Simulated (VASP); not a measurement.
# Sr (Im-3m) in VASP: notebook

The runs below take Sr through relaxation of cell and atoms, single point, with BLYP.

Everything below comes from runs of VASP 6.6.1. Logs are shortened: lines on timing, memory, paths and dates and some standing lists are left out, and cuts for length are marked.

## Step 1: The cell of the first run

It takes space group Im-3m (No. 229, cubic). Conventional cell: a = 4.829 Å, b = 4.829 Å, c = 4.829 Å, α = 90.00°, β = 90.00°, γ = 90.00°. Within 5.5 Å of Sr (site symmetry m-3m) lie 14 Sr at 4.18 to 4.83 Å.

This isn't the form of Sr at room conditions, which is fcc.

## Step 2: Relaxation of cell and atoms, BLYP

INCAR

```
AGGAC    = 1.0          
AGGAX    = 1.0          
ALDAC    = 0.0          
ALDAX    = 1.0          
ALGO     = Normal         # electronic algorithm
EDIFF    = 1E-7           # SCF threshold, eV
EDIFFG   = -0.01          # ionic threshold
ENCUT    = 500            # plane-wave cutoff, eV
GGA      = B5             # functional
GGA_COMPAT= False        
IBRION   = 2              # ionic algorithm
ISIF     = 3              # what is computed and relaxed
ISMEAR   = -1             # smearing method
LASPH    = True           # aspherical terms in the spheres
LCHARG   = False          # write CHGCAR
LREAL    = False          # projectors in reciprocal space
LWAVE    = False          # write WAVECAR
NELM     = 120            # most SCF steps
NELMIN   = 4            
NSW      = 80             # ionic steps
PREC     = Accurate       # precision mode
SIGMA    = 0.1            # smearing width, eV
```

KPOINTS

```
k-points
0
Gamma
  9 9 9
```

POSCAR

```
Sr
1.0
   -2.4147147952      2.4147147952      2.4147147952
    2.4147147952     -2.4147147952      2.4147147952
    2.4147147952      2.4147147952     -2.4147147952
Sr
1
Direct
    0.0000000000      0.0000000000      0.0000000000
```

Potentials or basis: VASP PAW PBE potentials, release 64 (Sr_sv).

Launch:

```sh
$ cat potpaw_PBE.64/Sr_sv/POTCAR > POTCAR
$ mpirun -np 1 vasp_std > vasp.out
```

OUTCAR:

```text
EDIFF = 1E-7
   EDIFFG = -0.01
   ENCUT = 500
   GGA = B5
   IBRION = 2
   ISIF = 3
   ISMEAR = -1
   LASPH = True
   LREAL = False
   NELM = 120
   NELMIN = 4
   NSW = 80
   PREC = Accurate

 ion  position               nearest neighbor table
   1  0.000  0.000  0.000-

  LATTYP: Found a body centered cubic cell.
 ALAT       =     4.8294295904

  Lattice vectors:

 A1 = (  -2.4147147952,   2.4147147952,   2.4147147952)
 A2 = (   2.4147147952,  -2.4147147952,   2.4147147952)
 A3 = (   2.4147147952,   2.4147147952,  -2.4147147952)

Analysis of symmetry for initial positions (statically):
=====================================================================
 Subroutine PRICEL returns:
 Original cell was already a primitive cell.

 Routine SETGRP: Setting up the symmetry group for a
 body centered cubic supercell.

 Subroutine GETGRP returns: Found 48 space group operations
 (whereof 48 operations were pure point group operations)
 out of a pool of 48 trial point group operations.

The static configuration has the point symmetry O_h .

Analysis of symmetry for dynamics (positions and initial velocities):
=====================================================================
 Subroutine PRICEL returns:
 Original cell was already a primitive cell.

 Routine SETGRP: Setting up the symmetry group for a
 body centered cubic supercell.

 Subroutine GETGRP returns: Found 48 space group operations
 (whereof 48 operations were pure point group operations)
 out of a pool of 48 trial point group operations.

The dynamic configuration has the point symmetry O_h .

 Subroutine INISYM returns: Found 48 space group operations
 (whereof 48 operations are pure point group operations),
 and found     1 'primitive' translations

----------------------------------------------------------------------------------------

                                     Primitive cell

  volume of cell :      56.3193

  direct lattice vectors                    reciprocal lattice vectors
    -2.414714795  2.414714795  2.414714795     0.000000000  0.207063791  0.207063791
     2.414714795 -2.414714795  2.414714795     0.207063791  0.000000000  0.207063791
     2.414714795  2.414714795 -2.414714795     0.207063791  0.207063791  0.000000000

  length of vectors
     4.182408711  4.182408711  4.182408711     0.292832422  0.292832422  0.292832422

  position of ions in fractional coordinates (direct lattice)
     0.000000000  0.000000000  0.000000000

  ion indices of the primitive-cell ions
   primitive index   ion index
                 1           1

----------------------------------------------------------------------------------------

 KPOINTS: k-points

Automatic generation of k-mesh.
 Grid dimensions read from file:
 generate k-points for:    9    9    9

 Generating k-lattice:

  Cartesian coordinates                     Fractional coordinates (reciprocal lattice)
     0.000000000  0.023007088  0.023007088     0.111111111  0.000000000  0.000000000
     0.023007088  0.000000000  0.023007088     0.000000000  0.111111111  0.000000000
     0.023007088  0.023007088  0.000000000     0.000000000  0.000000000  0.111111111

  Length of vectors
     0.032536936  0.032536936  0.032536936

  Shift w.r.t. Gamma in fractional coordinates (k-lattice)
     0.000000000  0.000000000  0.000000000

 Subroutine IBZKPT returns following result:
 ===========================================

 Found     35 irreducible k-points:

 Following reciprocal coordinates:
            Coordinates               Weight
  0.000000  0.000000  0.000000      1.000000
  0.111111  0.000000  0.000000     12.000000
  0.222222  0.000000  0.000000     12.000000
  0.333333  0.000000  0.000000     12.000000
  0.444444  0.000000  0.000000     12.000000
  0.111111  0.111111  0.000000     24.000000
[... 16 lines left out ...]
 -0.333333  0.444444  0.111111     48.000000
 -0.444444 -0.444444  0.111111     24.000000
 [... further k-points ...]
   k-points           NKPTS =     35   k-points in BZ     NKDIM =     35   number of bands    NBANDS=      9
   number of dos      NEDOS =    301   number of ions     NIONS =      1
   total plane-waves  NPLWV =  32768
   dimension x,y,z NGX =    32 NGY =   32 NGZ =   32
   dimension x,y,z NGXF=    64 NGYF=   64 NGZF=   64
   ions per type =               1
   NGX,Y,Z   is equivalent  to a cutoff of  12.72, 12.72, 12.72 a.u.
   NGXF,Y,Z  is equivalent  to a cutoff of  25.44, 25.44, 25.44 a.u.
 SYSTEM =  unknown system
   PREC   = accura    normal or accurate (medium, high low for compatibility)
   ISTART =      0    job   : 0-new  1-cont  2-samecut
   ICHARG =      2    charge: 1-file 2-atom 10-const
   ISPIN  =      1    spin polarized calculation?
   LNONCOLLINEAR =      F non collinear calculations
   LSORBIT =      F    spin-orbit coupling
   LASPH  =      T    aspherical Exc in radial PAW
   ENCUT  =  500.0 eV  36.75 Ry    6.06 a.u.   7.63  7.63  7.63*2*pi/ulx,y,z
   NELM   =    120;   NELMIN=  4; NELMDL= -5     # of ELM steps
   EDIFF  = 0.1E-06   stopping-criterion for ELM
   LREAL  =      F    real-space projection
   EDIFFG = -.1E-01   stopping-criterion for IOM
   NSW    =     80    number of steps for IOM
   IBRION =      2    ionic relax: 0-MD 1-quasi-New 2-CG
   NFREE  =      1    steps in history (QN), initial steepest desc. (CG)
   ISIF   =      3    stress and relaxation
   ISYM   =      2    0-nonsym 1-usesym 2-fastsym
   POTIM  = 0.5000    time-step for ionic-motion
   TEBEG  =    0.0;   TEEND  =   0.0 temperature during run
   PSTRESS=    0.0 pullay stress
   NELECT =      10.0000    total number of electrons
   NUPDOWN=      -1.0000    fix difference up-down
   EMIN   =  10.00;   EMAX   =-10.00  energy-range for DOS
   EFERMI =   0.00;   METHOD = LEGACY
   ISMEAR =    -1;   SIGMA  =   0.10  broadening in eV -4-tet -1-fermi 0-gaus
   EFERMI_NEDOS =   21; number of points for ismear=-14 and -15
   IALGO  =     38    algorithm
   IMIX   =      4    mixing-type and parameters
     AMIX     =   0.40;   BMIX     =  1.00
     AMIX_MAG =   1.60;   BMIX_MAG =  1.00
  volume/ion in A,a.u.               =      56.32       380.06
  Fermi-wavevector in a.u.,A,eV,Ry     =   0.920144  1.738819 11.519569  0.846664
  Thomas-Fermi vector in A             =   2.045416
   LORBIT       =      0    0 simple, 1 ext, 2 COOP (PROOUT), +10 PAW based schemes
   GGA     = B5    functional components
   LHFCALC =     F    Hartree Fock is set to
   AEXX    =    0.0000 exact exchange contribution
   IVDW    =     0    specifies the selected vdW correction
   LEPSILON=     F    determine dielectric tensor
   LRPA    =     F    only Hartree local field effects (RPA)
 conjugate gradient relaxation of ions
 non-spin polarized calculation
  energy-cutoff  :      500.00
  volume of cell :       56.32
 maximum number of plane-waves:      1449
   NGX = 15   NGY = 15   NGZ = 15

--------------------------------------- Ionic step        1  -------------------------------------------

 number of electron      10.0000000 magnetization

 Free energy of the ion-electron system (eV)
  ---------------------------------------------------
  ext. energy  EPLUGINS =         0.00000000
  ---------------------------------------------------
  free energy    TOTEN  =        -0.94624548 eV

  energy without entropy =       -0.90112648  energy(sigma->0) =       -0.92368598

------------------------ aborting loop because EDIFF is reached ----------------------------------------

  FORCE on cell =-STRESS in cart. coord.  units (eV):
  Direction    XX          YY          ZZ          XY          YZ          ZX
  --------------------------------------------------------------------------------------
  -------------------------------------------------------------------------------------
  Total       -0.0512933     -0.0512933     -0.0512933     -0.0000000     -0.0000000      0.0000000
  in kB       -1.4591972     -1.4591972     -1.4591972     -0.0000000     -0.0000000      0.0000000
  external PRESSURE =      -1.4591972 kB  Pullay stress =       0.0000000 kB

 VOLUME and BASIS-vectors are now :
 -----------------------------------------------------------------------------
  energy-cutoff  :      500.00
  volume of cell :       56.32
      direct lattice vectors                 reciprocal lattice vectors
    -2.414714795  2.414714795  2.414714795     0.000000000  0.207063791  0.207063791
     2.414714795 -2.414714795  2.414714795     0.207063791  0.000000000  0.207063791
     2.414714795  2.414714795 -2.414714795     0.207063791  0.207063791  0.000000000
[... 36 lines left out ...]
 POSITION                                       TOTAL-FORCE (eV/Angst)
 -----------------------------------------------------------------------------------
      0.00000      0.00000      0.00000        -0.000000      0.000000     -0.000000
 -----------------------------------------------------------------------------------
    total drift:                                0.000000      0.000000     -0.000000

  FREE ENERGIE OF THE ION-ELECTRON SYSTEM (eV)
  ---------------------------------------------------
  free  energy   TOTEN  =        -0.9465169952 eV

  energy  without entropy=       -0.9018159588  energy(sigma->0) =       -0.92416648

--------------------------------------- Ionic step        3  -------------------------------------------

 number of electron      10.0000000 magnetization

 Free energy of the ion-electron system (eV)
  ---------------------------------------------------
  ext. energy  EPLUGINS =         0.00000000
  ---------------------------------------------------
  free energy    TOTEN  =        -0.94658958 eV

  energy without entropy =       -0.90230383  energy(sigma->0) =       -0.92444671

 E-fermi :   2.0056     XC(G=0):  -6.8723

 val. band max:        2.0022377927   @ k =  -0.4444  -0.4444   0.2222
 cond. band min:       2.0487368825   @ k =  -0.4444  -0.4444   0.2222
 fundamental gap:      0.0464990898
 Fermi energy:         2.0056102358

 k-point     1 :       0.0000    0.0000    0.0000
  band No.  band energies     occupation
      1     -34.7059      2.00000
      2     -16.6556      2.00000
      3     -16.6556      2.00000
      4     -16.6556      2.00000
      5      -1.5800      2.00000
      6       4.2025      0.00000
      7       4.2025      0.00000
      8       4.2025      0.00000
      9       5.4696      0.00000

 k-point     2 :       0.1111    0.0000    0.0000
  band No.  band energies     occupation
      1     -34.7042      2.00000
      2     -16.6787      2.00000
      3     -16.6632      2.00000
      4     -16.6556      2.00000
      5      -1.3716      2.00000
      6       4.0367      0.00000
      7       4.0754      0.00000
      8       4.4015      0.00000
      9       5.2628      0.00000
[... 253 lines left out ...]
 k-point    24 :      -0.4444   -0.4444    0.1111
  band No.  band energies     occupation
      1     -34.6885      2.00000
      2     -16.8277      2.00000
      3     -16.7481      2.00000
      4     -16.6862      2.00000
      5       1.5409      1.98100
      6       2.1943      0.26314
      7       3.1947      0.00001
      8       4.6398      0.00000
      9       5.8670      0.00000

 [... further k-points ...]
[... 5 lines left out ...]
  --------------------------------------------------------------------------------------
  -------------------------------------------------------------------------------------
  Total        0.0012808      0.0012808      0.0012808      0.0000000     -0.0000000      0.0000000
  in kB        0.0369785      0.0369785      0.0369785      0.0000000     -0.0000000      0.0000000
  external PRESSURE =       0.0369785 kB  Pullay stress =       0.0000000 kB

 VOLUME and BASIS-vectors are now :
 -----------------------------------------------------------------------------
  energy-cutoff  :      500.00
  volume of cell :       55.49
      direct lattice vectors                 reciprocal lattice vectors
    -2.402865067  2.402865067  2.402865067     0.000000000  0.208084926  0.208084926
     2.402865067 -2.402865067  2.402865067     0.208084926  0.000000000  0.208084926
     2.402865067  2.402865067 -2.402865067     0.208084926  0.208084926  0.000000000

 POSITION                                       TOTAL-FORCE (eV/Angst)
 -----------------------------------------------------------------------------------
      0.00000      0.00000      0.00000        -0.000000      0.000000      0.000000
 -----------------------------------------------------------------------------------
    total drift:                                0.000000      0.000000     -0.000000

  FREE ENERGIE OF THE ION-ELECTRON SYSTEM (eV)
  ---------------------------------------------------
  free  energy   TOTEN  =        -0.9465895828 eV

  energy  without entropy=       -0.9023038309  energy(sigma->0) =       -0.92444671

 reached required accuracy - stopping structural energy minimisation
```

Run time: 54 s. Hardware: 1 thread of Intel Xeon (Emerald Rapids), shared host; peak memory 0.19 GiB.

Results:

```yaml
Free_energy: -0.9466 eV
Relaxed_volume: 55.49 Å³/atom
Relaxed_cell: a = 4.162 Å, b = 4.162 Å, c = 4.162 Å, α = 109.47°, β = 109.47°, γ = 109.47°
Space_group_after_relaxing_to_0.1_Å: Im-3m (No. 229)
Energy_gained_by_relaxing: 0.3 meV/atom
Ionic_steps: 3
Pressure_after_relaxing: 0.0 GPa
Band_gap_on_the_k_mesh: zero (bands 5 and 6 overlap by 0.26 eV)
```

Step by step:
```tsv
step	energy change (eV)	largest force (eV/Å)	pressure (GPa)	volume (Å³)
1	0.0000	0.0000	-0.15	56.32
2	-0.0003	0.0000	-0.07	55.90
3	-0.0003	0.0000	0.00	55.49
```

Final structure:
```cif
data_structure
_symmetry_space_group_name_H-M 'P 1'
_symmetry_Int_Tables_number 1
_cell_length_a 4.1619
_cell_length_b 4.1619
_cell_length_c 4.1619
_cell_angle_alpha 109.471
_cell_angle_beta 109.471
_cell_angle_gamma 109.471
_cell_volume 55.49
loop_
_atom_site_label
_atom_site_type_symbol
_atom_site_fract_x
_atom_site_fract_y
_atom_site_fract_z
_atom_site_occupancy
Sr1 Sr 0.00000 0.00000 0.00000 1
```

Caveat: the PAW data sets were made with another functional, which shifts forces and pressure a little.

(Part 1 of 2 ends here.)

The gap in the log of VASP goes by the Fermi energy; the results here count the filled bands.